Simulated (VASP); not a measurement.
**TiAl14N16 (a cell with a defect): single point with PBE**

The system is TiAl14N16 (a cell with a defect).

```xyz
31
Lattice="6.2595 0.0000 0.0000 -3.1298 5.4209 0.0000 0.0000 0.0000 10.0348" Properties=species:S:1:pos:R:3 pbc="T T T"
Ti    1.5385    0.9139    2.5719
N     1.6041    0.8735    4.3579
N    -0.0364    1.8251    1.8400
N     1.5783    0.8918    9.4604
N     0.0143    1.7943    7.1917
N    -0.0125    3.7055    4.4098
N    -1.5577    4.4662    1.8862
N    -0.0166    3.6570    9.4382
N    -1.5618    4.5134    6.9289
N     4.6052    0.8618    4.4089
N     3.1732    1.8168    1.8861
N     4.6451    0.8885    9.4374
N     3.1335    1.8032    6.9273
N     3.1097    3.6200    4.4168
N     1.5837    4.5017    1.8957
N     3.1148    3.6178    9.4314
N     1.5755    4.5071    6.9455
Al    1.5444    0.9126    7.4975
Al   -0.0158    1.8117    9.9089
Al    0.0027    3.6002    2.6120
Al   -1.5376    4.4860    4.9992
Al    0.0010    3.5836    7.4748
Al   -1.5602    4.5137   10.0311
Al    4.7055    0.9014    2.6116
Al    3.1658    1.7912    4.9987
Al    4.7178    0.9120    7.4747
Al    3.1316    1.7978   10.0310
Al    3.1264    3.6104    2.5394
Al    1.5181    4.5404    4.9934
Al    3.1209    3.6164    7.5046
Al    1.5498    4.5213   10.0436
```

| Item | Value |
| --- | --- |
| Program | VASP 6.6.1 |
| Task | single point |
| Functional | PBE |
| Potentials or basis | VASP PAW PBE potentials, release 64 (Ti_sv, N, Al) |
| Cutoff | 520 eV |
| k mesh | 1 × 1 × 1, shifted |
| Occupations | fermi-dirac, width 0.01 eV |
| Spin | no spin polarisation |

```yaml
Largest_force: 0.363 eV/Å
```

Forces in eV/Å, atoms in the order of the input:
```
Ti   0.303 -0.193 -0.054
N    0.192 -0.079  0.096
N   -0.249  0.124 -0.126
N    0.210 -0.128  0.041
N   -0.243  0.155 -0.010
N    0.127 -0.103 -0.046
N   -0.310  0.131  0.039
N    0.196 -0.117 -0.009
N   -0.179  0.078  0.066
N    0.147 -0.057 -0.038
N   -0.253  0.231  0.043
N    0.200 -0.095  0.004
N   -0.187  0.091  0.088
N    0.128 -0.070  0.020
N   -0.131  0.082 -0.014
N    0.162 -0.091 -0.031
N   -0.194  0.120 -0.131
Al   0.171 -0.093  0.010
Al  -0.111  0.063  0.080
Al   0.149 -0.143 -0.004
Al  -0.100  0.105  0.009
Al   0.104 -0.080 -0.014
Al  -0.153  0.076 -0.035
Al   0.194 -0.059 -0.010
Al  -0.147  0.029 -0.001
Al   0.123 -0.058 -0.017
Al  -0.138  0.093 -0.037
Al   0.015 -0.015  0.038
Al  -0.087  0.044  0.015
Al   0.158 -0.097  0.008
Al  -0.096  0.053  0.019
```

Levels at points of the mesh, in eV from the Fermi level:
| k point | band 66 | band 67 | band 68 | band 69 | band 70 | band 71 |
| --- | --- | --- | --- | --- | --- | --- |
| (0.25, 0.25, 0.25) | -1.37 | -0.90 | -0.59 | 1.46 | 1.77 | 2.06 |

It took 12 min on 1 thread of AMD EPYC 7R13 (shared host), peak memory 0.49 GiB.

Caveat: the k points lie up to 0.58 Å⁻¹ apart; the cell carries a net charge on a neutralising background, which shifts energy and pressure; the cell is charged against a uniform background, so pressure and absolute levels hang on convention.
